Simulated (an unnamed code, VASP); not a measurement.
# One calculation of MgSe, two programs

```xyz
4
Lattice="4.2195 0.0000 0.0000 -2.1097 3.6542 0.0000 0.0000 0.0000 6.7508" Properties=species:S:1:pos:R:3 pbc="T T T"
Mg    2.1097    1.2181    3.3556
Mg    0.0000    2.4361    6.7309
Se    2.1097    1.2181    5.9268
Se    0.0000    2.4361    2.5514
```

Change from the starting cell: z stretched by -0.5 %, x and y held.

Alike in both runs: functional PBEsol; k mesh 6 × 6 × 4; no spin polarisation.

The unnamed code relaxed the structure, and its values are those at the end. VASP's run is a single point on that final structure, the one shown.

```csv
,VASP,unnamed code
version,VASP 6.6.1,unnamed code
potentials or method,"VASP PAW PBE potentials, release 64 (Mg, Se), cutoff 600 eV","all-electron LAPW, scalar-relativistic"
occupations,"gaussian, width 0.01 eV",fixed
```

|  | VASP | unnamed code | unnamed code less VASP |
| --- | --- | --- | --- |
| gap on the k mesh at the Fermi level (eV) | 2.52 | 2.52 | -0.002 |
| pressure (GPa) | 0.2 | 0.2 | -0.02 |

VASP's potentials were made for PBE, not for PBEsol. The unnamed code ran all-electron here, and VASP with PAW potentials.

Time and hardware:

|  | unnamed code | VASP |
| --- | --- | --- |
| wall time | 53 s | not given |
| run on | 2 threads | 1 core |
| processor | Intel Xeon Platinum 8488C (Sapphire Rapids) | Intel Xeon 6975P-C (Granite Rapids) |
| launch command | `dft run input.yaml --threads 2 --pin off --max-ram 6144MiB --backend cpu --events-out ev --progress --plain --runs-dir out` | `mpirun -np 1 vasp_std > vasp.out` |

Each run was timed once on a shared host, so it is rough. The unnamed code's time covers its whole relaxation, of 3 steps. The unnamed code was a development build. These times show the scale of the cost.
